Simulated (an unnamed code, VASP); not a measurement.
**Li: VASP beside the unnamed code**

```
Li
1.0
    -1.72277    1.70682    1.72363
     1.72277   -1.70682    1.72363
     1.72277    1.70682   -1.72363
Li
1
Cartesian
  1.7228 0.0000 0.0000
```

Alike in both runs: task relaxation of cell and atoms; functional PBE; k mesh 24 × 24 × 24; occupations fermi-dirac, width 0.15 eV; no spin polarisation.

```csv
,VASP,unnamed code
version,VASP 6.6.1,unnamed code
potentials or method,"VASP PAW PBE potentials, release 64 (Li_sv)","scalar-relativistic, plane waves, PAW"
plane-wave cutoff (eV),600,420
valence electrons in the cell,3,3
```

```tsv
	VASP	unnamed code	unnamed code less VASP
gap on the k mesh at the Fermi level, each at its own relaxed structure (eV)	none	none	-
relaxed volume (Å³/atom)	20.13	20.31	+0.177
relaxed length of the cell vector where the two differ most in proportion (Å)	2.968	2.977	+0.0087
```

A gap of «none» marks a metal or a gap that the smearing closes.

Noted on VASP's run: the cutoff is under 1.25 times that of the potentials, so the pressure is a little rough.

Cost of the runs:

|  | VASP | unnamed code |
| --- | --- | --- |
| wall time | not given | 141 s |
| run on | 1 core | 1 thread |
| processor | Intel Xeon Platinum 8259CL (Skylake/Cascade Lake) | Arm Neoverse V1 |
| launch command | `mpirun -np 1 vasp_std > vasp.out` | `dft run input.yaml --threads 1 --pin off --max-ram 2560MiB --backend cpu --events-out ev --progress --plain --runs-dir out` |

Each run was timed once on a host shared with other jobs, which can slow it. The unnamed code's time covers its whole relaxation, of 8 steps. The unnamed code was a development build. These times show the scale of the cost.
